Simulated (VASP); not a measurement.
Wanted: the native input for a VASP 6.6.1 run.

```yaml
Task: single point
Functional: LDA
Potentials_or_basis: VASP PAW LDA potentials, release 64 (Ce, Zn, Ni)
Cutoff: 600 eV
k_mesh: 5 × 5 × 4
Occupations: fermi-dirac, width 0.05 eV
Spin: no spin polarisation
Dipole_correction: no
Further_INCAR_settings: ALGO = Normal; EDIFF = 1e-06; NBANDS = 31
```

The structure of CeZn2Ni lies in POSCAR:

```
CeZn2Ni
1.0
    3.8643900000      0.0000000000      0.0000000000
    0.0000000000      3.8643900000      0.0000000000
    0.0000000000      0.0000000000      4.9192680000
Ce Zn Ni
1 2 1
Direct
    0.0000000000      0.0000000000      0.0000000000
    0.0000000000      0.5000000000      0.5000000000
    0.5000000000      0.0000000000      0.5000000000
    0.5000000000      0.5000000000      0.0000000000
```

The input as run:

INCAR

```
SYSTEM = CeZn2Ni
  ALGO = Normal
  EDIFF = 1E-6
  ENCUT = 600
  GGA_COMPAT = .FALSE.
  ISIF = 2
  ISMEAR = -1
  LASPH = .TRUE.
  LCHARG = .FALSE.
  LMAXMIX = 6
  LREAL = .FALSE.
  LWAVE = .FALSE.
  NBANDS = 31
  NELM = 200
  PREC = Accurate
  SIGMA = 0.05
```

KPOINTS

```
k-points
0
G
  5 5 4
  0 0 0
```

Potentials or basis: VASP PAW LDA potentials, release 64 (Ce, Zn, Ni).

Command:

```sh
$ cat potpaw_LDA.64/Ce/POTCAR potpaw_LDA.64/Zn/POTCAR potpaw_LDA.64/Ni/POTCAR > POTCAR
$ mpirun -np 1 vasp_std > vasp.out
```

It gave:

| Quantity | Value |
| --- | --- |
| Pressure | -6.5 GPa |
| Band gap on the k mesh | zero (bands 23 and 24 overlap by 0.21 eV) |

Caveat: the cell stands under tension; spin-orbit coupling is left out, which moves the levels of the heavy elements; semilocal functionals describe open f shells poorly, which spoils levels, moments and volumes.

It took 2.9 min on 1 thread of Intel Xeon 8481C (shared host), peak memory 0.21 GiB.
